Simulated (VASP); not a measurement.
OsClF, 3 atoms in the cell. The cell holds a slab with vacuum, 3 atoms: a = 3.475 Å, b = 3.475 Å, c = 29.015 Å, α = 90.00°, β = 90.00°, γ = 120.00°. 

* Program: VASP 6.6.1
* Task: single point
* Functional: r2SCAN
* Potentials or basis: VASP PAW PBE potentials, release 64 (Os, F, Cl)
* Cutoff: 520 eV
* k mesh: 12 × 12 × 1
* Occupations: gaussian, width 0.01 eV
* Spin: no spin polarisation
* Dipole correction: yes
* Further INCAR settings: ALGO = Normal; EDIFF = 1e-06; NBANDS = 18

Potentials or basis: VASP PAW PBE potentials, release 64 (Os, F, Cl).

Launch:

```sh
$ cat potpaw_PBE.64/Os/POTCAR potpaw_PBE.64/F/POTCAR potpaw_PBE.64/Cl/POTCAR > POTCAR
$ cp INCAR.step1 INCAR
$ mpirun -np 1 vasp_std > vasp.out
$ cp INCAR.step2 INCAR
$ mpirun -np 1 vasp_std > vasp.out
```

Hardware: 1 thread of Oxide Virtual Turin-like Processor, with other jobs on the host.

How long does it take, and how much memory?

It took 14 min on 1 thread of Oxide Virtual Turin-like Processor (shared host), peak memory 0.49 GiB. Counts: k points 19.
